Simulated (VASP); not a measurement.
# VN in VASP: single point with PBEsol

Aim: the single point of VN with PBEsol.

Program: VASP 6.6.1. These are calculated values, not measurements. Logs are shortened: lines on timing, memory, paths and dates and some standing lists are left out, and cuts for length are marked.

## 1. The cell of the first run

The cell holds a slab with vacuum, 16 atoms: a = 2.880 Å, b = 4.073 Å, c = 25.080 Å, α = 90.00°, β = 90.00°, γ = 90.00°.

## 2. Single point, PBEsol

File INCAR:

```
SYSTEM = VN
  PREC = Accurate
  ENCUT = 520
  EDIFF = 1E-6
  ISMEAR = 0
  SIGMA = 0.1
  LREAL = .FALSE.
  LASPH = .TRUE.
  NELM = 120
  ALGO = Normal
  ISIF = 2
  LWAVE = .FALSE.
  LCHARG = .FALSE.
  LDIPOL = .TRUE.
  IDIPOL = 3
  DIPOL = 0.5 0.5 0.500
  GGA = PS
  NBANDS = 86
  GGA_COMPAT = .FALSE.
  NELMDL = -8
```

File KPOINTS:

```
regular mesh
0
G
  12 9 1
  0 0 0
```

File POSCAR:

```
VN
1.0
    2.8799338822      0.0000000000      0.0000000000
    0.0000000000      4.0728415550      0.0000000000
    0.0000000000      0.0000000000     25.0797685878
V N
8 8
Direct
    0.5000000000      0.5000000000      0.3071720283
    0.0000000000      0.0000000000      0.3479502030
    0.5000000000      0.5000000000      0.4178986719
    0.0000000000      0.0000000000      0.4659999101
    0.5000000000      0.5000000000      0.5339997496
    0.0000000000      0.0000000000      0.5821014891
    0.5000000000      0.5000000000      0.6520497346
    0.0000000000      0.0000000000      0.6928283424
    0.5000000000      0.0000000000      0.2953312802
    0.0000000000      0.5000000000      0.3567380010
    0.5000000000      0.0000000000      0.4099219062
    0.0000000000      0.5000000000      0.4735271617
    0.5000000000      0.0000000000      0.5264726541
    0.0000000000      0.5000000000      0.5900779218
    0.5000000000      0.0000000000      0.6432623861
    0.0000000000      0.5000000000      0.7046685598
```

Potentials or basis: VASP PAW PBE potentials, release 64 (V_sv, N).

Run with:

```sh
> cat potpaw_PBE.64/V_sv/POTCAR potpaw_PBE.64/N/POTCAR > POTCAR
> mpirun -np 1 vasp_std > vasp.out
```

OUTCAR:

```text
SYSTEM = VN
   PREC = Accurate
   ENCUT = 520
   EDIFF = 1E-6
   ISMEAR = 0
   LREAL = .FALSE.
   LASPH = .TRUE.
   NELM = 120
   ISIF = 2
   GGA = PS
   NELMDL = -8

 ion  position               nearest neighbor table
   1  0.500  0.500  0.307-  10 1.90  10 1.90   9 2.06   9 2.06   2 2.70   2 2.70   2 2.70   2 2.70
                             3 2.78
   2  0.000  0.000  0.348-   9 1.95   9 1.95  10 2.05  10 2.05  11 2.12  11 2.12   1 2.70   1 2.70
                             1 2.70   1 2.70
   3  0.500  0.500  0.418-  12 2.00  12 2.00  11 2.05  11 2.05  10 2.10  10 2.10   4 2.77   4 2.77
                             4 2.77   4 2.77   1 2.78   5 2.91
   4  0.000  0.000  0.466-  11 2.01  11 2.01  12 2.05  12 2.05  13 2.09  13 2.09   3 2.77   3 2.77
                             3 2.77   3 2.77   6 2.91
   5  0.500  0.500  0.534-  14 2.01  14 2.01  13 2.05  13 2.05  12 2.09  12 2.09   6 2.77   6 2.77
                             6 2.77   6 2.77   3 2.91
   6  0.000  0.000  0.582-  13 2.00  13 2.00  14 2.05  14 2.05  15 2.10  15 2.10   5 2.77   5 2.77
                             5 2.77   5 2.77   8 2.78   4 2.91
   7  0.500  0.500  0.652-  16 1.95  16 1.95  15 2.05  15 2.05  14 2.12  14 2.12   8 2.70   8 2.70
                             8 2.70   8 2.70
   8  0.000  0.000  0.693-  15 1.90  15 1.90  16 2.06  16 2.06   7 2.70   7 2.70   7 2.70   7 2.70
                             6 2.78
   9  0.500  0.000  0.295-   2 1.95   2 1.95   1 2.06   1 2.06
  10  0.000  0.500  0.357-   1 1.90   1 1.90   2 2.05   2 2.05   3 2.10   3 2.10
  11  0.500  0.000  0.410-   4 2.01   4 2.01   3 2.05   3 2.05   2 2.12   2 2.12
  12  0.000  0.500  0.474-   3 2.00   3 2.00   4 2.05   4 2.05   5 2.09   5 2.09
  13  0.500  0.000  0.526-   6 2.00   6 2.00   5 2.05   5 2.05   4 2.09   4 2.09
  14  0.000  0.500  0.590-   5 2.01   5 2.01   6 2.05   6 2.05   7 2.12   7 2.12
  15  0.500  0.000  0.643-   8 1.90   8 1.90   7 2.05   7 2.05   6 2.10   6 2.10
  16  0.000  0.500  0.705-   7 1.95   7 1.95   8 2.06   8 2.06

  LATTYP: Found a simple orthorhombic cell.
 ALAT       =     2.8799338822
 B/A-ratio  =     1.4142135624
 C/A-ratio  =     8.7084529068

  Lattice vectors:

 A1 = (   2.8799338822,   0.0000000000,   0.0000000000)
 A2 = (   0.0000000000,   4.0728415550,   0.0000000000)
 A3 = (   0.0000000000,   0.0000000000,  25.0797685878)

Analysis of symmetry for initial positions (statically):
=====================================================================
 Subroutine PRICEL returns:
 Original cell was already a primitive cell.

 Routine SETGRP: Setting up the symmetry group for a
 simple orthorhombic supercell.

 Subroutine GETGRP returns: Found  8 space group operations
 (whereof  4 operations were pure point group operations)
 out of a pool of  8 trial point group operations.

The static configuration has the point symmetry C_2v.
 The point group associated with its full space group is D_2h.

Analysis of symmetry for dynamics (positions and initial velocities):
=====================================================================
 Subroutine PRICEL returns:
 Original cell was already a primitive cell.

 Routine SETGRP: Setting up the symmetry group for a
 simple orthorhombic supercell.

 Subroutine GETGRP returns: Found  8 space group operations
 (whereof  4 operations were pure point group operations)
 out of a pool of  8 trial point group operations.

The dynamic configuration has the point symmetry C_2v.
 The point group associated with its full space group is D_2h.

 Subroutine INISYM returns: Found  8 space group operations
 (whereof  4 operations are pure point group operations),
 and found     1 'primitive' translations

----------------------------------------------------------------------------------------

                                     Primitive cell

  volume of cell :     294.1735

  direct lattice vectors                    reciprocal lattice vectors
     2.879933882  0.000000000  0.000000000     0.347230194  0.000000000  0.000000000
     0.000000000  4.072841555  0.000000000     0.000000000  0.245528825  0.000000000
     0.000000000  0.000000000 25.079768588     0.000000000  0.000000000  0.039872776

  length of vectors
     2.879933882  4.072841555 25.079768588     0.347230194  0.245528825  0.039872776

  position of ions in fractional coordinates (direct lattice)
     0.500000000  0.500000000  0.307172028
     0.000000000  0.000000000  0.347950203
[... 47 lines left out ...]
     0.000000000  0.000000000  0.039872776     0.000000000  0.000000000  1.000000000

  Length of vectors
     0.028935849  0.027280981  0.039872776

  Shift w.r.t. Gamma in fractional coordinates (k-lattice)
     0.000000000  0.000000000  0.000000000

 Subroutine IBZKPT returns following result:
 ===========================================

 Found     35 irreducible k-points:

 Following reciprocal coordinates:
            Coordinates               Weight
  0.000000  0.000000  0.000000      1.000000
  0.083333  0.000000  0.000000      2.000000
  0.166667  0.000000  0.000000      2.000000
  0.250000  0.000000  0.000000      2.000000
  0.333333  0.000000  0.000000      2.000000
  0.416667  0.000000  0.000000      2.000000
[... 16 lines left out ...]
  0.083333  0.333333  0.000000      4.000000
  0.166667  0.333333  0.000000      4.000000
 [... further k-points ...]
   k-points           NKPTS =     35   k-points in BZ     NKDIM =     35   number of bands    NBANDS=     86
   number of dos      NEDOS =    301   number of ions     NIONS =     16
   total plane-waves  NPLWV = 138240
   dimension x,y,z NGX =    24 NGY =   30 NGZ =  192
   dimension x,y,z NGXF=    48 NGYF=   60 NGZF=  384
   ions per type =               8   8
   NGX,Y,Z   is equivalent  to a cutoff of  13.85, 12.25, 12.73 a.u.
   NGXF,Y,Z  is equivalent  to a cutoff of  27.71, 24.49, 25.45 a.u.
 SYSTEM =  VN
   PREC   = accura    normal or accurate (medium, high low for compatibility)
   ISTART =      0    job   : 0-new  1-cont  2-samecut
   ICHARG =      2    charge: 1-file 2-atom 10-const
   ISPIN  =      1    spin polarized calculation?
   LNONCOLLINEAR =      F non collinear calculations
   LSORBIT =      F    spin-orbit coupling
   LASPH  =      T    aspherical Exc in radial PAW
   ENCUT  =  520.0 eV  38.22 Ry    6.18 a.u.   5.35  7.57 46.63*2*pi/ulx,y,z
   NELM   =    120;   NELMIN=  2; NELMDL= -8     # of ELM steps
   EDIFF  = 0.1E-05   stopping-criterion for ELM
   LREAL  =      F    real-space projection
   EDIFFG = 0.1E-04   stopping-criterion for IOM
   NSW    =      0    number of steps for IOM
   IBRION =     -1    ionic relax: 0-MD 1-quasi-New 2-CG
   NFREE  =      0    steps in history (QN), initial steepest desc. (CG)
   ISIF   =      2    stress and relaxation
   ISYM   =      2    0-nonsym 1-usesym 2-fastsym
   POTIM  = 0.5000    time-step for ionic-motion
   TEBEG  =    0.0;   TEEND  =   0.0 temperature during run
   PSTRESS=    0.0 pullay stress
   NELECT =     144.0000    total number of electrons
   NUPDOWN=      -1.0000    fix difference up-down
   EMIN   =  10.00;   EMAX   =-10.00  energy-range for DOS
   EFERMI =   0.00;   METHOD = LEGACY
   ISMEAR =     0;   SIGMA  =   0.10  broadening in eV -4-tet -1-fermi 0-gaus
   EFERMI_NEDOS =   21; number of points for ismear=-14 and -15
   IALGO  =     38    algorithm
   IMIX   =      4    mixing-type and parameters
     AMIX     =   0.40;   BMIX     =  1.00
     AMIX_MAG =   1.60;   BMIX_MAG =  1.00
  volume/ion in A,a.u.               =      18.39       124.07
  Fermi-wavevector in a.u.,A,eV,Ry     =   1.290212  2.438148 22.648904  1.664648
  Thomas-Fermi vector in A             =   2.422058
   LORBIT       =      0    0 simple, 1 ext, 2 COOP (PROOUT), +10 PAW based schemes
   GGA     = PS    functional components
   LHFCALC =     F    Hartree Fock is set to
   AEXX    =    0.0000 exact exchange contribution
   IVDW    =     0    specifies the selected vdW correction
   LEPSILON=     F    determine dielectric tensor
   LRPA    =     F    only Hartree local field effects (RPA)
 non-spin polarized calculation
 Gauss-broadening in eV      SIGMA  =   0.10
  energy-cutoff  :      520.00
  volume of cell :      294.17
 maximum number of plane-waves:      7971
 NGX is ok and might be reduce to    24
   NGX = 11   NGY = 15   NGZ = 93

 dipolmoment           0.000000      0.000000     -0.000000 electrons x Angstroem

 number of electron     143.9999965 magnetization

 dipolmoment           0.000000      0.000000      0.000474 electrons x Angstroem

 Free energy of the ion-electron system (eV)
  ---------------------------------------------------
  ext. energy  EPLUGINS =         0.00000000
  ---------------------------------------------------
  free energy    TOTEN  =      -161.38518499 eV

  energy without entropy =     -161.31245682  energy(sigma->0) =     -161.34882090

 E-fermi :   3.3327     XC(G=0):  -7.2168

 val. band max:        3.3324906738   @ k =   0.1667   0.1111   0.0000
 cond. band min:       3.3365211259   @ k =   0.4167   0.3333   0.0000
 fundamental gap:      0.0040304522
 Fermi energy:         3.3326975979

 k-point     1 :       0.0000    0.0000    0.0000
  band No.  band energies     occupation
      1     -61.6972      2.00000
      2     -61.6722      2.00000
      3     -61.5950      2.00000
      4     -61.5861      2.00000
      5     -61.5736      2.00000
      6     -61.5682      2.00000
[... 2077 lines left out ...]
     83       4.5026      0.00000
     84       4.5436      0.00000

 [... further k-points ...]

 [bands above 84 left out]

------------------------ aborting loop because EDIFF is reached ----------------------------------------

 vacuum level on the upper side and lower side of the slab       (xc-potential included)        -0.241        -0.248

  FORCE on cell =-STRESS in cart. coord.  units (eV):
  Direction    XX          YY          ZZ          XY          YZ          ZX
  --------------------------------------------------------------------------------------
  -------------------------------------------------------------------------------------
  Total        3.6089271    -18.1769191      0.5343742      0.0000000      0.0000000      0.0000000
  in kB       19.6555469    -98.9982004      2.9103991      0.0000000      0.0000000      0.0000000
  external PRESSURE =     -25.4774181 kB  Pullay stress =       0.0000000 kB

 VOLUME and BASIS-vectors are now :
 -----------------------------------------------------------------------------
  energy-cutoff  :      520.00
  volume of cell :      294.17
      direct lattice vectors                 reciprocal lattice vectors
     2.879933882  0.000000000  0.000000000     0.347230194  0.000000000  0.000000000
     0.000000000  4.072841555  0.000000000     0.000000000  0.245528825  0.000000000
     0.000000000  0.000000000 25.079768588     0.000000000  0.000000000  0.039872776

 POSITION                                       TOTAL-FORCE (eV/Angst)
 -----------------------------------------------------------------------------------
      1.43997      2.03642      7.70380         0.000000      0.000000     -0.058858
      0.00000      0.00000      8.72651         0.000000      0.000000      0.023323
      1.43997      2.03642     10.48080         0.000000      0.000000     -0.011834
      0.00000      0.00000     11.68717         0.000000      0.000000      0.008050
      1.43997      2.03642     13.39259         0.000000      0.000000     -0.008050
      0.00000      0.00000     14.59897         0.000000      0.000000      0.011834
[... 8 lines left out ...]
      1.43997      0.00000     16.13287         0.000000      0.000000     -0.019392
      0.00000      2.03642     17.67292         0.000000      0.000000      0.040514
 -----------------------------------------------------------------------------------
    total drift:                                0.000000     -0.000000      0.166434

  FREE ENERGIE OF THE ION-ELECTRON SYSTEM (eV)
  ---------------------------------------------------
  free  energy   TOTEN  =      -161.3851849911 eV

  energy  without entropy=     -161.3124568151  energy(sigma->0) =     -161.34882090

 vacuum level on the upper side and lower side of the slab         7.296         7.289
```

It took 63 min on 1 thread of Oxide Virtual Turin-like, shared host; peak memory 0.72 GiB.

Results:

* Free energy: -161.3852 eV
* Largest force: 0.059 eV/Å
* Band gap on the k mesh: zero (bands 72 and 73 overlap by 0.88 eV)

Forces on the atoms (eV/Å):
```
V    0.000  0.000 -0.059
V    0.000  0.000  0.023
V    0.000  0.000 -0.012
V    0.000  0.000  0.008
V    0.000  0.000 -0.008
V    0.000  0.000  0.012
V    0.000  0.000 -0.023
V    0.000  0.000  0.059
N    0.000  0.000 -0.041
N    0.000  0.000  0.019
N    0.000  0.000 -0.002
N    0.000  0.000  0.011
N    0.000  0.000 -0.011
N    0.000  0.000  0.002
N    0.000  0.000 -0.019
N    0.000  0.000  0.041
```

Caveat: the PAW data sets were made with another functional, which shifts forces and pressure a little; the run has no spin polarisation.
